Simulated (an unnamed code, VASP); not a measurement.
**Two plane-wave programs on Bi**

```
Bi
1.0
     3.54127    0.00000    0.00000
    -1.77063    3.06683    0.00000
     0.00000    0.00000    5.83824
Bi
2
Direct
  0.33333 0.66667 0.25000
  0.66667 0.33333 0.75000
```

Alike in both runs: functional PBE; k mesh 14 × 14 × 8; occupations fermi-dirac, width 0.05 eV; no spin polarisation.

The unnamed code relaxed the structure, and its values are those at the end. VASP's run is a single point on that final structure, the one shown.

```csv
,VASP,unnamed code
version,VASP 6.6.1,unnamed code
potentials or method,"VASP PAW PBE potentials, release 64 (Bi_d)","PAW with the unnamed code's default frozen-core files, scalar-relativistic"
plane-wave cutoff (eV),520,420
valence electrons in the cell,30,30
```

The unnamed code gave:

| Item | Value |
| --- | --- |
| pressure (GPa) | 0.0 |

Question: What did VASP give for the same quantities?

Answer: Pressure (GPa): -0.1.

Neither program's run includes spin-orbit coupling.

Run times:

- unnamed code: 28 s of wall time on 1 thread of an Arm Neoverse V1, started by `dft run input.yaml --threads 1 --pin off --max-ram 2048MiB --backend cpu --events-out ev --progress --plain --runs-dir out`.

Each run was timed once on a shared host, so it is rough. The unnamed code's time covers its whole relaxation, of 5 steps. The unnamed code was a development build. These times show the scale of the cost.
